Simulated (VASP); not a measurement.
# Sn4Se3S (Pm-3m) in VASP: notebook

Runs on Sn4Se3S. Level: PBE. Tasks: single point.

All numbers are computed with VASP 6.6.1; they aren't measurements. Logs are shortened: lines on timing, memory, paths and dates and some standing lists are left out, and cuts for length are marked.

**1. The cell of the first run**

The structure is cubic, space group Pm-3m (No. 221). The conventional cell has a = 6.013 Å, b = 6.013 Å, c = 6.013 Å, α = 90.00°, β = 90.00°, γ = 90.00°. Sn (site symmetry m-3m) has 6 Se at 3.01 Å within 4.0 Å. Sn (site symmetry 4/mmm) has 4 Se at 3.01 Å and 2 S at 3.01 Å within 4.0 Å. Se (site symmetry 4/mmm) has 6 Sn at 3.01 Å within 4.0 Å. S (site symmetry m-3m) has 6 Sn at 3.01 Å within 4.0 Å.

**2. Single point, PBE**

INCAR

```
PREC = Accurate
ENCUT = 520
EDIFF = 1E-7
ISMEAR = 0
SIGMA = 0.02
LREAL = False
LASPH = True
NELM = 100
ALGO = Normal
ISIF = 2
LWAVE = False
LCHARG = False
GGA = PE
NBANDS = 50
```

KPOINTS

```
regular mesh
0
Gamma
  6 6 6
```

POSCAR

```
Sn4Se3S
1.0
    6.0127094587      0.0000000000      0.0000000000
    0.0000000000      6.0127094587      0.0000000000
    0.0000000000      0.0000000000      6.0127094587
Sn Se S
4 3 1
Direct
    0.5000000000      0.5000000000      0.5000000000
    0.0000000000      0.5000000000      0.0000000000
    0.5000000000      0.0000000000      0.0000000000
    0.0000000000      0.0000000000      0.5000000000
    0.5000000000      0.0000000000      0.5000000000
    0.0000000000      0.5000000000      0.5000000000
    0.5000000000      0.5000000000      0.0000000000
    0.0000000000      0.0000000000      0.0000000000
```

Potentials or basis: VASP PAW PBE potentials, release 64 (Sn_d, Se, S).

Run with:

```bash
> cat potpaw_PBE.64/Sn_d/POTCAR potpaw_PBE.64/Se/POTCAR potpaw_PBE.64/S/POTCAR > POTCAR
> mpirun -np 1 vasp_std > vasp.out
```

OUTCAR:

```text
PREC = Accurate
   ENCUT = 520
   EDIFF = 1E-7
   ISMEAR = 0
   LREAL = False
   LASPH = True
   NELM = 100
   ISIF = 2
   GGA = PE

 ion  position               nearest neighbor table
   1  0.500  0.500  0.500-   5 3.01   6 3.01   7 3.01   7 3.01   5 3.01   6 3.01
   2  0.000  0.500  0.000-   6 3.01   7 3.01   8 3.01   6 3.01   8 3.01   7 3.01
   3  0.500  0.000  0.000-   5 3.01   7 3.01   8 3.01   5 3.01   7 3.01   8 3.01
   4  0.000  0.000  0.500-   5 3.01   6 3.01   8 3.01   8 3.01   6 3.01   5 3.01
   5  0.500  0.000  0.500-   1 3.01   3 3.01   4 3.01   3 3.01   1 3.01   4 3.01
   6  0.000  0.500  0.500-   1 3.01   2 3.01   4 3.01   2 3.01   4 3.01   1 3.01
   7  0.500  0.500  0.000-   1 3.01   2 3.01   3 3.01   1 3.01   3 3.01   2 3.01
   8  0.000  0.000  0.000-   2 3.01   3 3.01   4 3.01   4 3.01   2 3.01   3 3.01

  LATTYP: Found a simple cubic cell.
 ALAT       =     6.0127094587

  Lattice vectors:

 A1 = (   6.0127094587,   0.0000000000,   0.0000000000)
 A2 = (   0.0000000000,   6.0127094587,   0.0000000000)
 A3 = (   0.0000000000,   0.0000000000,   6.0127094587)

Analysis of symmetry for initial positions (statically):
=====================================================================
 Subroutine PRICEL returns:
 Original cell was already a primitive cell.

 Routine SETGRP: Setting up the symmetry group for a
 simple cubic supercell.

 Subroutine GETGRP returns: Found 48 space group operations
 (whereof 48 operations were pure point group operations)
 out of a pool of 48 trial point group operations.

The static configuration has the point symmetry O_h .

Analysis of symmetry for dynamics (positions and initial velocities):
=====================================================================
 Subroutine PRICEL returns:
 Original cell was already a primitive cell.

 Routine SETGRP: Setting up the symmetry group for a
 simple cubic supercell.

 Subroutine GETGRP returns: Found 48 space group operations
 (whereof 48 operations were pure point group operations)
 out of a pool of 48 trial point group operations.

The dynamic configuration has the point symmetry O_h .

 Subroutine INISYM returns: Found 48 space group operations
 (whereof 48 operations are pure point group operations),
 and found     1 'primitive' translations

----------------------------------------------------------------------------------------

                                     Primitive cell

  volume of cell :     217.3755

  direct lattice vectors                    reciprocal lattice vectors
     6.012709459  0.000000000  0.000000000     0.166314372  0.000000000  0.000000000
     0.000000000  6.012709459  0.000000000     0.000000000  0.166314372  0.000000000
     0.000000000  0.000000000  6.012709459     0.000000000  0.000000000  0.166314372

  length of vectors
     6.012709459  6.012709459  6.012709459     0.166314372  0.166314372  0.166314372

  position of ions in fractional coordinates (direct lattice)
     0.500000000  0.500000000  0.500000000
     0.000000000  0.500000000  0.000000000
     0.500000000  0.000000000  0.000000000
     0.000000000  0.000000000  0.500000000
     0.500000000  0.000000000  0.500000000
     0.000000000  0.500000000  0.500000000
     0.500000000  0.500000000  0.000000000
     0.000000000  0.000000000  0.000000000

  ion indices of the primitive-cell ions
   primitive index   ion index
                 1           1
                 2           2
                 3           3
                 4           4
                 5           5
                 6           6
                 7           7
                 8           8

----------------------------------------------------------------------------------------

 KPOINTS: regular mesh

Automatic generation of k-mesh.
 Grid dimensions read from file:
 generate k-points for:    6    6    6

 Generating k-lattice:

  Cartesian coordinates                     Fractional coordinates (reciprocal lattice)
     0.027719062  0.000000000  0.000000000     0.166666667  0.000000000  0.000000000
     0.000000000  0.027719062  0.000000000     0.000000000  0.166666667  0.000000000
     0.000000000  0.000000000  0.027719062     0.000000000  0.000000000  0.166666667

  Length of vectors
     0.027719062  0.027719062  0.027719062

  Shift w.r.t. Gamma in fractional coordinates (k-lattice)
     0.000000000  0.000000000  0.000000000

 Subroutine IBZKPT returns following result:
 ===========================================

 Found     20 irreducible k-points:

 Following reciprocal coordinates:
            Coordinates               Weight
  0.000000  0.000000  0.000000      1.000000
  0.166667  0.000000  0.000000      6.000000
  0.333333  0.000000  0.000000      6.000000
  0.500000  0.000000  0.000000      3.000000
  0.166667  0.166667  0.000000     12.000000
  0.333333  0.166667  0.000000     24.000000
[... 12 lines left out ...]
  0.500000  0.500000  0.333333      6.000000
  0.500000  0.500000  0.500000      1.000000
   k-points           NKPTS =     20   k-points in BZ     NKDIM =     20   number of bands    NBANDS=     50
   number of dos      NEDOS =    301   number of ions     NIONS =      8
   total plane-waves  NPLWV = 110592
   dimension x,y,z NGX =    48 NGY =   48 NGZ =   48
   dimension x,y,z NGXF=    96 NGYF=   96 NGZF=   96
   ions per type =               4   3   1
   NGX,Y,Z   is equivalent  to a cutoff of  13.27, 13.27, 13.27 a.u.
   NGXF,Y,Z  is equivalent  to a cutoff of  26.54, 26.54, 26.54 a.u.
 SYSTEM =  unknown system
   PREC   = accura    normal or accurate (medium, high low for compatibility)
   ISTART =      0    job   : 0-new  1-cont  2-samecut
   ICHARG =      2    charge: 1-file 2-atom 10-const
   ISPIN  =      1    spin polarized calculation?
   LNONCOLLINEAR =      F non collinear calculations
   LSORBIT =      F    spin-orbit coupling
   LASPH  =      T    aspherical Exc in radial PAW
   ENCUT  =  520.0 eV  38.22 Ry    6.18 a.u.  11.18 11.18 11.18*2*pi/ulx,y,z
   NELM   =    100;   NELMIN=  2; NELMDL= -5     # of ELM steps
   EDIFF  = 0.1E-06   stopping-criterion for ELM
   LREAL  =      F    real-space projection
   EDIFFG = 0.1E-05   stopping-criterion for IOM
   NSW    =      0    number of steps for IOM
   IBRION =     -1    ionic relax: 0-MD 1-quasi-New 2-CG
   NFREE  =      0    steps in history (QN), initial steepest desc. (CG)
   ISIF   =      2    stress and relaxation
   ISYM   =      2    0-nonsym 1-usesym 2-fastsym
   POTIM  = 0.5000    time-step for ionic-motion
   TEBEG  =    0.0;   TEEND  =   0.0 temperature during run
   PSTRESS=    0.0 pullay stress
   NELECT =      80.0000    total number of electrons
   NUPDOWN=      -1.0000    fix difference up-down
   EMIN   =  10.00;   EMAX   =-10.00  energy-range for DOS
   EFERMI =   0.00;   METHOD = LEGACY
   ISMEAR =     0;   SIGMA  =   0.02  broadening in eV -4-tet -1-fermi 0-gaus
   EFERMI_NEDOS =   21; number of points for ismear=-14 and -15
   IALGO  =     38    algorithm
   IMIX   =      4    mixing-type and parameters
     AMIX     =   0.40;   BMIX     =  1.00
     AMIX_MAG =   1.60;   BMIX_MAG =  1.00
  volume/ion in A,a.u.               =      27.17       183.37
  Fermi-wavevector in a.u.,A,eV,Ry     =   1.173189  2.217006 18.726680  1.376372
  Thomas-Fermi vector in A             =   2.309606
   LORBIT       =      0    0 simple, 1 ext, 2 COOP (PROOUT), +10 PAW based schemes
   GGA     = PE    functional components
   LHFCALC =     F    Hartree Fock is set to
   AEXX    =    0.0000 exact exchange contribution
   IVDW    =     0    specifies the selected vdW correction
   LEPSILON=     F    determine dielectric tensor
   LRPA    =     F    only Hartree local field effects (RPA)
 non-spin polarized calculation
 Gauss-broadening in eV      SIGMA  =   0.02
  energy-cutoff  :      520.00
  volume of cell :      217.38
 maximum number of plane-waves:      5904
 NGX is ok and might be reduce to    48

 number of electron      80.0000012 magnetization

 Free energy of the ion-electron system (eV)
  ---------------------------------------------------
  ext. energy  EPLUGINS =         0.00000000
  ---------------------------------------------------
  free energy    TOTEN  =       -33.34613714 eV

  energy without entropy =      -33.34613714  energy(sigma->0) =      -33.34613714

 E-fermi :   5.7036     XC(G=0):  -9.5416

 val. band max:        5.6132846588   @ k =   0.5000   0.5000   0.5000
 cond. band min:       5.8781416032   @ k =   0.5000   0.5000   0.3333
 fundamental gap:      0.2648569444
 Fermi energy:         5.7035818652

 k-point     1 :       0.0000    0.0000    0.0000
  band No.  band energies     occupation
      1     -16.0827      2.00000
      2     -16.0827      2.00000
      3     -16.0814      2.00000
      4     -16.0694      2.00000
      5     -16.0694      2.00000
      6     -16.0694      2.00000
[... 42 lines left out ...]
     49      10.5648      0.00000
     50      10.9726      0.00000

 k-point     2 :       0.1667    0.0000    0.0000
  band No.  band energies     occupation
      1     -16.0812      2.00000
      2     -16.0807      2.00000
      3     -16.0796      2.00000
      4     -16.0692      2.00000
      5     -16.0680      2.00000
      6     -16.0680      2.00000
[... 42 lines left out ...]
     49      10.5438      0.00000
     50      10.5706      0.00000

 k-point     3 :       0.3333    0.0000    0.0000
  band No.  band energies     occupation
      1     -16.0783      2.00000
      2     -16.0759      2.00000
      3     -16.0743      2.00000
      4     -16.0688      2.00000
      5     -16.0641      2.00000
      6     -16.0641      2.00000
[... 890 lines left out ...]
     49       7.8963      0.00000
     50       7.9645      0.00000

 k-point    20 :       0.5000    0.5000    0.5000
  band No.  band energies     occupation
      1     -16.0696      2.00000
      2     -16.0696      2.00000
      3     -16.0696      2.00000
      4     -16.0653      2.00000
      5     -16.0653      2.00000
      6     -16.0653      2.00000
[... 42 lines left out ...]
     49       6.8462      0.00000
     50       6.8462      0.00000

------------------------ aborting loop because EDIFF is reached ----------------------------------------

  FORCE on cell =-STRESS in cart. coord.  units (eV):
  Direction    XX          YY          ZZ          XY          YZ          ZX
  --------------------------------------------------------------------------------------
  -------------------------------------------------------------------------------------
  Total       -0.0308894     -0.0308894     -0.0308894      0.0000000     -0.0000000      0.0000000
  in kB       -0.2276716     -0.2276716     -0.2276716      0.0000000     -0.0000000      0.0000000
  external PRESSURE =      -0.2276716 kB  Pullay stress =       0.0000000 kB

 VOLUME and BASIS-vectors are now :
 -----------------------------------------------------------------------------
  energy-cutoff  :      520.00
  volume of cell :      217.38
      direct lattice vectors                 reciprocal lattice vectors
     6.012709459  0.000000000  0.000000000     0.166314372  0.000000000  0.000000000
     0.000000000  6.012709459  0.000000000     0.000000000  0.166314372  0.000000000
     0.000000000  0.000000000  6.012709459     0.000000000  0.000000000  0.166314372

 POSITION                                       TOTAL-FORCE (eV/Angst)
 -----------------------------------------------------------------------------------
      3.00635      3.00635      3.00635         0.000000      0.000000      0.000000
      0.00000      3.00635      0.00000         0.000000      0.000000      0.000000
      3.00635      0.00000      0.00000         0.000000      0.000000      0.000000
      0.00000      0.00000      3.00635         0.000000      0.000000      0.000000
      3.00635      0.00000      3.00635         0.000000      0.000000      0.000000
      0.00000      3.00635      3.00635         0.000000      0.000000      0.000000
      3.00635      3.00635      0.00000         0.000000      0.000000      0.000000
      0.00000      0.00000      0.00000         0.000000      0.000000      0.000000
 -----------------------------------------------------------------------------------
    total drift:                                0.000000      0.000000      0.000000

  FREE ENERGIE OF THE ION-ELECTRON SYSTEM (eV)
  ---------------------------------------------------
  free  energy   TOTEN  =       -33.3461371404 eV

  energy  without entropy=      -33.3461371404  energy(sigma->0) =      -33.34613714
```

Wall time 3.1 min (1 thread of Intel Xeon Platinum 8259CL at 2.50GHz (Skylake/Cascade Lake), shared host); peak memory 0.43 GiB.

Results:

```yaml
Free_energy: -33.3461 eV
Pressure: 0.0 GPa
Band_gap_on_the_k_mesh: 0.26 eV (least direct gap 0.32 eV)
```

Caveat: semilocal functionals underestimate gaps, and a narrow one can read as zero; spin-orbit coupling is left out, which moves the levels of the heavy elements. A k mesh can miss the band edges.

**3. Single point, PBE**

This run uses another cell than the first one, of 27.58 Å³/atom.

INCAR

```
  ALGO = Normal
  EDIFF = 1E-6
  ENCUT = 500
  GGA = PE
  GGA_COMPAT = False
  ISIF = 2
  ISMEAR = 0
  LASPH = True
  LCHARG = False
  LREAL = False
  LWAVE = False
  NBANDS = 50
  NELM = 120
  PREC = Accurate
  SIGMA = 0.1
```

KPOINTS

```
k-points
0
Gamma
  4 4 4
```

Changes to POSCAR since step 2:

```diff
@@ -2,5 +2,5 @@
 1.0
-    6.0127094587      0.0000000000      0.0000000000
-    0.0000000000      6.0127094587      0.0000000000
-    0.0000000000      0.0000000000      6.0127094587
+    6.0428736200      0.0000000000      0.0000000000
+    0.0000000000      6.0428736200      0.0000000000
+    0.0000000000      0.0000000000      6.0428736200
 Sn Se S
```

Potentials or basis: VASP PAW PBE potentials, release 64 (Sn_d, Se, S).

Run with:

```bash
> cat potpaw_PBE.64/Sn_d/POTCAR potpaw_PBE.64/Se/POTCAR potpaw_PBE.64/S/POTCAR > POTCAR
> mpirun -np 1 vasp_std > vasp.out
```

Wall time 2.5 min (1 thread of Intel Xeon 8481C, shared host); peak memory 0.36 GiB.

The run converged. Its results:

- Free energy: -33.2783 eV
- Pressure: -0.9 GPa
- Band gap on the k mesh: 0.38 eV

Levels at points of the mesh, in eV from the valence-band top:
```csv
k point,band 38,band 39,band 40,band 41,band 42,band 43
"(0.00, 0.00, 0.00)",-2.23,-2.23,-2.23,3.10,3.10,3.10
"(0.50, 0.00, 0.00)",-1.69,-1.01,-0.86,1.46,1.48,1.92
"(0.50, 0.50, 0.00)",-0.73,-0.64,-0.61,1.03,1.03,1.09
"(0.50, 0.50, 0.50)",0.00,0.00,0.00,0.38,0.38,0.38
```

Caveat: semilocal functionals underestimate gaps, and a narrow one can read as zero; spin-orbit coupling is left out, which moves the levels of the heavy elements. A k mesh can miss the band edges.
